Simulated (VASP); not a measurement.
# VN2 (I4/mcm) in VASP: a series of runs

Runs on VN2. Level: PBE. Tasks: single point.

Program: VASP 6.6.1. These are calculated values, not measurements. Logs are shortened: lines on timing, memory, paths and dates and some standing lists are left out, and cuts for length are marked.

**1. The cell of the first run**

It takes space group I4/mcm (No. 140, tetragonal). Conventional cell: a = 4.172 Å, b = 4.172 Å, c = 5.294 Å, α = 90.00°, β = 90.00°, γ = 90.00°. Within 2.8 Å of V (site symmetry 422) lie 8 N at 2.14 Å and 2 V at 2.65 Å. N (site symmetry m2m) has 1 N at 1.34 Å within 1.8 Å.

**2. Single point, PBE**

File INCAR:

```
PREC     = Accurate       # precision mode
ENCUT    = 520            # plane-wave cutoff, eV
EDIFF    = 1E-6           # SCF threshold, eV
ISMEAR   = 0              # smearing method
SIGMA    = 0.15           # smearing width, eV
LREAL    = False          # projectors in reciprocal space
LASPH    = True           # aspherical terms in the spheres
NELM     = 100            # most SCF steps
ALGO     = Normal         # electronic algorithm
ISIF     = 2              # what is computed and relaxed
LWAVE    = False          # write WAVECAR
LCHARG   = False          # write CHGCAR
GGA      = PE             # functional
NBANDS   = 32             # bands
```

File KPOINTS:

```
regular mesh
0
Gamma
  18 18 18
```

File POSCAR:

```
VN2
1.0
   -2.0860122726      2.0860122726      2.6472128459
    2.0860122726     -2.0860122726      2.6472128459
    2.0860122726      2.0860122726     -2.6472128459
V N
2 4
Direct
    0.2500000000      0.2500000000      0.0000000000
    0.7500000000      0.7500000000      0.0000000000
    0.1135731475      0.6135731475      0.7271462950
    0.6135731475      0.8864268525      0.5000000000
    0.8864268525      0.3864268525      0.2728537050
    0.3864268525      0.1135731475      0.5000000000
```

Potentials or basis: VASP PAW PBE potentials, release 64 (V_sv, N).

Started as:

```bash
$ cat potpaw_PBE.64/V_sv/POTCAR potpaw_PBE.64/N/POTCAR > POTCAR
$ mpirun -np 1 vasp_std > vasp.out
```

OUTCAR:

```text
PREC = Accurate
   ENCUT = 520
   EDIFF = 1E-6
   ISMEAR = 0
   LREAL = False
   LASPH = True
   NELM = 100
   ISIF = 2
   GGA = PE

 ion  position               nearest neighbor table
   1  0.250  0.250  0.000-   5 2.14   4 2.14   3 2.14   5 2.14   6 2.14   6 2.14   3 2.14   4 2.14
                             2 2.65   2 2.65
   2  0.750  0.750  0.000-   6 2.14   5 2.14   3 2.14   4 2.14   5 2.14   4 2.14   6 2.14   3 2.14
                             1 2.65   1 2.65
   3  0.114  0.614  0.727-   5 1.34   1 2.14   1 2.14   2 2.14   2 2.14
   4  0.614  0.886  0.500-   6 1.34   2 2.14   1 2.14   2 2.14   1 2.14
   5  0.886  0.386  0.273-   3 1.34   2 2.14   1 2.14   2 2.14   1 2.14
   6  0.386  0.114  0.500-   4 1.34   1 2.14   2 2.14   1 2.14   2 2.14

  LATTYP: Found a body centered tetragonal cell.
 ALAT       =     4.1720245452
 C/A-ratio  =     1.2690303315

  Lattice vectors:

 A1 = (  -2.0860122726,   2.0860122726,   2.6472128459)
 A2 = (   2.0860122726,  -2.0860122726,   2.6472128459)
 A3 = (   2.0860122726,   2.0860122726,  -2.6472128459)

Analysis of symmetry for initial positions (statically):
=====================================================================
 Subroutine PRICEL returns:
 Original cell was already a primitive cell.

 Routine SETGRP: Setting up the symmetry group for a
 body centered tetragonal supercell.

 Subroutine GETGRP returns: Found 16 space group operations
 (whereof  8 operations were pure point group operations)
 out of a pool of 16 trial point group operations.

The static configuration has the point symmetry C_4h.
 The point group associated with its full space group is D_4h.

Analysis of symmetry for dynamics (positions and initial velocities):
=====================================================================
 Subroutine PRICEL returns:
 Original cell was already a primitive cell.

 Routine SETGRP: Setting up the symmetry group for a
 body centered tetragonal supercell.

 Subroutine GETGRP returns: Found 16 space group operations
 (whereof  8 operations were pure point group operations)
 out of a pool of 16 trial point group operations.

The dynamic configuration has the point symmetry C_4h.
 The point group associated with its full space group is D_4h.

 Subroutine INISYM returns: Found 16 space group operations
 (whereof  8 operations are pure point group operations),
 and found     1 'primitive' translations

----------------------------------------------------------------------------------------
[... 100 lines left out ...]
   NELM   =    100;   NELMIN=  2; NELMDL= -5     # of ELM steps
   EDIFF  = 0.1E-05   stopping-criterion for ELM
   LREAL  =      F    real-space projection
   EDIFFG = 0.1E-04   stopping-criterion for IOM
   NSW    =      0    number of steps for IOM
   IBRION =     -1    ionic relax: 0-MD 1-quasi-New 2-CG
   NFREE  =      0    steps in history (QN), initial steepest desc. (CG)
   ISIF   =      2    stress and relaxation
   ISYM   =      2    0-nonsym 1-usesym 2-fastsym
   POTIM  = 0.5000    time-step for ionic-motion
   TEBEG  =    0.0;   TEEND  =   0.0 temperature during run
   PSTRESS=    0.0 pullay stress
   NELECT =      46.0000    total number of electrons
   NUPDOWN=      -1.0000    fix difference up-down
   EMIN   =  10.00;   EMAX   =-10.00  energy-range for DOS
   EFERMI =   0.00;   METHOD = LEGACY
   ISMEAR =     0;   SIGMA  =   0.15  broadening in eV -4-tet -1-fermi 0-gaus
   EFERMI_NEDOS =   21; number of points for ismear=-14 and -15
   IALGO  =     38    algorithm
   IMIX   =      4    mixing-type and parameters
     AMIX     =   0.40;   BMIX     =  1.00
     AMIX_MAG =   1.60;   BMIX_MAG =  1.00
  volume/ion in A,a.u.               =       7.68        51.82
  Fermi-wavevector in a.u.,A,eV,Ry     =   1.636188  3.091947 36.424317  2.677112
  Thomas-Fermi vector in A             =   2.727536
   LORBIT       =      0    0 simple, 1 ext, 2 COOP (PROOUT), +10 PAW based schemes
   GGA     = PE    functional components
   LHFCALC =     F    Hartree Fock is set to
   AEXX    =    0.0000 exact exchange contribution
   IVDW    =     0    specifies the selected vdW correction
   LEPSILON=     F    determine dielectric tensor
   LRPA    =     F    only Hartree local field effects (RPA)
 non-spin polarized calculation
 Gauss-broadening in eV      SIGMA  =   0.15
  energy-cutoff  :      520.00
  volume of cell :       46.08
 maximum number of plane-waves:      1260
 NGX is ok and might be reduce to    30
   NGX = 15   NGY = 15   NGZ = 15

 number of electron      46.0000018 magnetization

 Free energy of the ion-electron system (eV)
  ---------------------------------------------------
  ext. energy  EPLUGINS =         0.00000000
  ---------------------------------------------------
  free energy    TOTEN  =       -52.97462371 eV

  energy without entropy =      -52.94538826  energy(sigma->0) =      -52.96000599

 E-fermi :  11.5639     XC(G=0): -13.6528

 val. band max:       11.5536222735   @ k =   0.5000   0.5000   0.3333
 cond. band min:      11.5656308334   @ k =  -0.4444   0.5000   0.2222
 fundamental gap:      0.0120085599
 Fermi energy:        11.5638574163

 k-point     1 :       0.0000    0.0000    0.0000
  band No.  band energies     occupation
      1     -53.9843      2.00000
      2     -53.8737      2.00000
      3     -27.9873      2.00000
      4     -27.8734      2.00000
      5     -27.8734      2.00000
      6     -27.7699      2.00000
[... 829 lines left out ...]
     31      14.4130      0.00000
     32      15.3003      0.00000

 [... further k-points ...]
[... 5 lines left out ...]
  --------------------------------------------------------------------------------------
  -------------------------------------------------------------------------------------
  Total        5.7669416      5.7669416     -6.7439177      0.0000000      0.0000000      0.0000000
  in kB      200.5273279    200.5273279   -234.4986091      0.0000000      0.0000000      0.0000000
  external PRESSURE =      55.5186822 kB  Pullay stress =       0.0000000 kB

 VOLUME and BASIS-vectors are now :
 -----------------------------------------------------------------------------
  energy-cutoff  :      520.00
  volume of cell :       46.08
      direct lattice vectors                 reciprocal lattice vectors
    -2.086012273  2.086012273  2.647212846     0.000000000  0.239691783  0.188877899
     2.086012273 -2.086012273  2.647212846     0.239691783  0.000000000  0.188877899
     2.086012273  2.086012273 -2.647212846     0.239691783  0.239691783  0.000000000

 POSITION                                       TOTAL-FORCE (eV/Angst)
 -----------------------------------------------------------------------------------
      0.00000      0.00000      1.32361        -0.000000     -0.000000     -0.000000
      0.00000      0.00000      3.97082        -0.000000     -0.000000     -0.000000
      2.55984      0.47383      0.00000         0.378330      0.378330      0.000000
      1.61218      0.47383      2.64721        -0.378330      0.378330      0.000000
     -0.47383      1.61218      2.64721        -0.378330     -0.378330     -0.000000
      0.47383      1.61218      0.00000         0.378330     -0.378330     -0.000000
 -----------------------------------------------------------------------------------
    total drift:                                0.000000     -0.000000      0.000000

  FREE ENERGIE OF THE ION-ELECTRON SYSTEM (eV)
  ---------------------------------------------------
  free  energy   TOTEN  =       -52.9746237149 eV

  energy  without entropy=      -52.9453882578  energy(sigma->0) =      -52.96000599
```

Run time: 18 min. Hardware: 1 thread of Intel Xeon 8259CL, shared host; peak memory 0.61 GiB.

What came out:

* Free energy: -52.9746 eV
* Pressure: 5.6 GPa
* Largest force: 0.535 eV/Å
* Band gap on the k mesh: zero (band 23 reaches 11.88 eV, above the bottom of band 24 at 11.29 eV)

Forces on the atoms (eV/Å):
```
V    0.000  0.000  0.000
V    0.000  0.000  0.000
N    0.378  0.378  0.000
N   -0.378  0.378  0.000
N   -0.378 -0.378  0.000
N    0.378 -0.378  0.000
```

Caveat: the run has no spin polarisation.

**3. Single point, PBE**

File INCAR:

```
  ALGO = Normal
  EDIFF = 1E-6
  ENCUT = 520
  GGA = PE
  ISIF = 2
  ISMEAR = 0
  LASPH = T
  LCHARG = T
  LELF = T
  LREAL = F
  LVHAR = T
  LWAVE = F
  NBANDS = 32
  NELM = 80
  PREC = Accurate
  SIGMA = 0.15
```

File KPOINTS:

```
k-points
0
Gamma
  18 18 18
```

Changes to POSCAR since step 2:

```diff
@@ -2,5 +2,5 @@
 1.0
-   -2.0860122726      2.0860122726      2.6472128459
-    2.0860122726     -2.0860122726      2.6472128459
-    2.0860122726      2.0860122726     -2.6472128459
+   -2.1828505870      2.1828505870      2.4175449635
+    2.1828505870     -2.1828505870      2.4175449635
+    2.1828505870      2.1828505870     -2.4175449635
 V N
```

Potentials or basis: VASP PAW PBE potentials, release 64 (V_sv, N).

Started as:

```bash
$ cat potpaw_PBE.64/V_sv/POTCAR potpaw_PBE.64/N/POTCAR > POTCAR
$ mpirun -np 1 vasp_std > vasp.out
```

Wall time 17 min (1 thread of Intel Xeon Platinum 8259CL at 2.50GHz (Skylake/Cascade Lake), shared host); peak memory 0.61 GiB.

It converged, with:

| Quantity | Value |
| --- | --- |
| Free energy | -53.2725 eV |
| Pressure | -0.5 GPa |
| Largest force | 0.093 eV/Å |
| Band gap on the k mesh | zero (band 23 reaches 11.67 eV, above the bottom of band 24 at 11.23 eV) |

Forces in eV/Å, atoms in the order of the input:
```
V    0.000  0.000  0.000
V    0.000  0.000  0.000
N   -0.066 -0.066  0.000
N    0.066 -0.066  0.000
N    0.066  0.066  0.000
N   -0.066  0.066  0.000
```

Stress tensor (GPa, compression positive):
```
-8.35  0.00  0.00
 0.00 -8.35  0.00
 0.00  0.00 15.22
```

Levels at points of the mesh, in eV from the Fermi level:
```csv
k point,band 19,band 20,band 21,band 22,band 23,band 24,band 25,band 26,band 27,band 28
"(0.00, 0.00, 0.00)",-2.98,-2.97,-2.88,-2.48,-2.48,0.76,1.17,1.17,1.51,2.07
"(0.50, 0.00, 0.00)",-3.36,-3.36,-2.96,-2.96,0.16,0.16,0.76,0.76,1.20,1.20
"(0.50, 0.50, 0.00)",-4.84,-3.98,-2.69,-2.69,-1.41,-0.08,1.07,1.11,1.99,2.03
"(0.50, 0.50, 0.50)",-4.36,-1.70,-1.70,-0.57,-0.39,0.06,0.14,0.27,1.80,1.80
```

Caveat: the run has no spin polarisation.

**4. Single point, PBE**

File INCAR:

```
ALGO = Normal ; EDIFF = 1E-7
ENCUT = 520 ; GGA = PE
ISIF = 2 ; ISMEAR = 0
LASPH = T ; LCHARG = T
LELF = T ; LREAL = F
LVHAR = T ; LWAVE = F
NBANDS = 32 ; NELM = 60
PREC = Accurate ; SIGMA = 0.15
```

KPOINTS is that of step 3.

Changes to POSCAR since step 3:

```diff
@@ -2,5 +2,5 @@
 1.0
-   -2.1828505870      2.1828505870      2.4175449635
-    2.1828505870     -2.1828505870      2.4175449635
-    2.1828505870      2.1828505870     -2.4175449635
+   -2.1186114798      2.1186114798      2.5663739455
+    2.1186114798     -2.1186114798      2.5663739455
+    2.1186114798      2.1186114798     -2.5663739455
 V N
```

Started as:

```bash
$ cat potpaw_PBE.64/V_sv/POTCAR potpaw_PBE.64/N/POTCAR > POTCAR
$ mpirun -np 1 vasp_std > vasp.out
```

Run time: 17 min. Hardware: 1 thread of Intel Xeon Platinum 8259CL at 2.50GHz (Skylake/Cascade Lake), shared host; peak memory 0.6 GiB.

Results (log left out):

| Item | Value |
| --- | --- |
| Free energy | -53.2603 eV |
| Pressure | 2.9 GPa |
| Largest force | 0.247 eV/Å |
| Band gap on the k mesh | zero (band 23 reaches 11.76 eV, above the bottom of band 24 at 11.35 eV) |

Forces on the atoms (eV/Å):
```
V    0.000  0.000  0.000
V    0.000  0.000  0.000
N    0.174  0.174  0.000
N   -0.174  0.174  0.000
N   -0.174 -0.174  0.000
N    0.174 -0.174  0.000
```

Stress tensor (GPa, compression positive):
```
  9.90   0.00   0.00
  0.00   9.90   0.00
  0.00   0.00 -11.24
```

Levels at points of the mesh, in eV from the Fermi level:
```
           k point  band 21  band 22  band 23  band 24  band 25  band 26
(0.00, 0.00, 0.00)    -2.54    -2.54    -2.27     0.79     0.79     0.85
(0.50, 0.00, 0.00)    -3.18    -3.18     0.20     0.20     0.75     0.75
(0.50, 0.50, 0.00)    -2.73    -2.49    -1.13     0.19     0.64     1.18
(0.50, 0.50, 0.50)    -2.39    -0.58    -0.23     0.03     0.08     0.29
```

Caveat: the run has no spin polarisation.

**5. The runs side by side**

```csv
cell,gap on the mesh (eV),pressure (GPa),largest force (eV/Å)
"a = 3.964 Å, angles 116.5, 116.5, 96.2°, 6 atoms",none,5.6,0.54
"a = 3.921 Å, angles 112.3, 112.3, 103.9°, 6 atoms",none,-0.5,0.09
"a = 3.945 Å, angles 115.0, 115.0, 98.8°, 6 atoms",none,2.9,0.25
```

Alike in all rows: task single point; level PBE; potentials or basis VASP PAW PBE potentials, release 64 (V_sv, N); no spin polarisation; k mesh 18 × 18 × 18; cutoff (eV) 520; smearing gaussian 0.15 eV.

Caveats: the run has no spin polarisation.

Absolute energies hang on the potentials; compare differences alone.
